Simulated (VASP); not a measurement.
Set up this calculation in VASP 6.6.1, as the native input.

| Property | Result |
| --- | --- |
| Task | single point |
| Functional | LDA |
| Potentials or basis | VASP PAW LDA potentials, release 64 (K_sv, Rb_sv, Tl_d, F) |
| Cutoff | 520 eV |
| k mesh | 3 × 3 × 3 |
| Occupations | gaussian, width 0.01 eV |
| Spin | no spin polarisation |
| Dipole correction | no |
| k mesh for the DOS | 5 × 5 × 5 |
| Occupations for the DOS | tetrahedron |
| Further INCAR settings | ALGO = Normal; EDIFF = 1e-06 |

K2RbTlF6:

```xyz
10
Lattice="6.8152 0.0000 0.0000 3.4076 5.9022 0.0000 3.4076 1.9674 5.5646" Properties=species:S:1:pos:R:3 pbc="T T T"
K    10.2229    5.9022    4.1735
K     3.4076    1.9674    1.3912
Rb    6.8152    3.9348    2.7823
Tl    0.0000    0.0000    0.0000
F     6.8152    1.7880    1.2643
F     4.9561    2.8614    4.3003
F     6.8152    6.0816    4.3003
F     4.9561    5.0082    1.2643
F     8.6744    2.8614    4.3003
F     8.6744    5.0082    1.2643
```

These files were run (other wordings do the same):

POSCAR

```
K2RbTlF6
1.0
    6.8152410000      0.0000000000      0.0000000000
    3.4076205000      5.9021718389      0.0000000000
    3.4076205000      1.9673906130      5.5646209747
K Rb Tl F
2 1 1 6
Direct
    0.7500000000      0.7500000000      0.7500000000
    0.2500000000      0.2500000000      0.2500000000
    0.5000000000      0.5000000000      0.5000000000
    0.0000000000      0.0000000000      0.0000000000
    0.7727960000      0.2272040000      0.2272040000
    0.2272040000      0.2272040000      0.7727960000
    0.2272040000      0.7727960000      0.7727960000
    0.2272040000      0.7727960000      0.2272040000
    0.7727960000      0.2272040000      0.7727960000
    0.7727960000      0.7727960000      0.2272040000
```

INCAR.step1

```
SYSTEM = K2RbTlF6
PREC = Accurate ; ENCUT = 520
EDIFF = 1E-6 ; ISMEAR = 0
SIGMA = 0.01 ; LREAL = .False.
LASPH = .True. ; NELM = 120
ALGO = Normal ; ISIF = 2
LWAVE = .False. ; LCHARG = .True.
GGA = CA ; NBANDS = 52
GGA_COMPAT = .False. ; NEDOS = 2001
LORBIT = 11
```

KPOINTS.step1

```
Automatic mesh
0
Gamma
  3 3 3
  0 0 0
```

INCAR.step2

```
SYSTEM = K2RbTlF6
PREC = Accurate ; ENCUT = 520
EDIFF = 1E-6 ; ISMEAR = -5
SIGMA = 0.01 ; LREAL = .False.
LASPH = .True. ; NELM = 120
ALGO = Normal ; ISIF = 2
LWAVE = .False. ; LCHARG = .False.
GGA = CA ; LORBIT = 10
NEDOS = 1001 ; ICHARG = 11
GGA_COMPAT = .False.
```

KPOINTS.step2

```
Automatic mesh
0
Gamma
  5 5 5
  0 0 0
```

Potentials or basis: VASP PAW LDA potentials, release 64 (K_sv, Rb_sv, Tl_d, F).

Command:

```console
$ cat potpaw_LDA.64/K_sv/POTCAR potpaw_LDA.64/Rb_sv/POTCAR potpaw_LDA.64/Tl_d/POTCAR potpaw_LDA.64/F/POTCAR > POTCAR
$ cp INCAR.step1 INCAR
$ cp KPOINTS.step1 KPOINTS
$ mpirun -np 1 vasp_std > vasp.out
$ cp INCAR.step2 INCAR
$ cp KPOINTS.step2 KPOINTS
$ mpirun -np 1 vasp_std > vasp.out
```

It gave:

| Item | Value |
| --- | --- |
| Valence electrons inside the program's atomic spheres | K 7.50; Rb 7.32; Tl 11.05; F 6.02 |

Run time: 4.3 min on 1 thread of Intel(R) Xeon(R) Processor (Emerald Rapids), on a shared host, peak memory 0.34 GiB.
